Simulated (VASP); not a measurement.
Write the native input for VASP 6.6.1 that does the following.

- Task: relaxation of the atoms
- Functional: PBEsol
- Potentials or basis: VASP PAW PBE potentials, release 64 (Ir, K_sv)
- Cutoff: 520 eV
- k mesh: 4 × 4 × 1
- Occupations: gaussian, width 0.1 eV
- Spin: no spin polarisation
- Dipole correction: no
- Atoms held fixed (from 0): [0, 1, 2, 3]
- Further INCAR settings: ALGO = Normal; EDIFF = 1e-06; IBRION = 2; EDIFFG = -0.03; NSW = 80

The structure of KIr12 lies in POSCAR:

```
KIr12
1.0
    5.4305800000      0.0000000000      0.0000000000
    2.7152900000      4.7030200000      0.0000000000
    0.0000000000      0.0000000000     15.4340500000
Ir K
12 1
Selective dynamics
Direct
    0.1666667000      0.1666667000      0.0647918000  F F F
    0.6666667000      0.1666667000      0.0647918000  F F F
    0.1666667000      0.6666667000      0.0647918000  F F F
    0.6666667000      0.6666667000      0.0647918000  F F F
   -0.1666667000      0.3333333000      0.2084369000  T T T
    0.3333333000      0.3333333000      0.2084369000  T T T
   -0.1666667000      0.8333333000      0.2084369000  T T T
    0.3333333000      0.8333333000      0.2084369000  T T T
    0.0000000000      0.0000000000      0.3520819000  T T T
    0.5000000000      0.0000000000      0.3520819000  T T T
    0.0000000000      0.5000000000      0.3520819000  T T T
    0.5000000000      0.5000000000      0.3520819000  T T T
    0.7662851000      0.2198116000      0.5671907000  T T T
```

These files were run (other wordings do the same):

INCAR

```
SYSTEM = KIr12
  PREC = Accurate
  ENCUT = 520
  EDIFF = 1E-6
  ISMEAR = 0
  SIGMA = 0.1
  LREAL = .FALSE.
  LASPH = .TRUE.
  NELM = 80
  ALGO = Normal
  ISIF = 2
  LWAVE = .FALSE.
  LCHARG = .FALSE.
  GGA = PS
  IBRION = 2
  NSW = 80
  EDIFFG = -0.03
  KPAR = 4
```

KPOINTS

```
regular mesh
0
G
  4 4 1
  0 0 0
```

Potentials or basis: VASP PAW PBE potentials, release 64 (Ir, K_sv).

Launch:

```sh
$ cat potpaw_PBE.64/Ir/POTCAR potpaw_PBE.64/K_sv/POTCAR > POTCAR
$ mpirun -np 4 vasp_std > vasp.out
```

Results of the run:

```yaml
Energy_gained_by_relaxing: 31.1 meV/atom
Ionic_steps: 19
Band_gap_on_the_k_mesh: zero (an odd number of electrons rules out a gap without spin polarisation)
```

Caveat: there is no dipole correction, which matters where the two faces differ; spin-orbit coupling is left out, which moves the levels of the heavy elements.

Run time: 33 min on 4 MPI ranks on Intel(R) Xeon(R) Platinum 8559C (Emerald Rapids) (shared host), peak memory 0.62 GiB a rank.
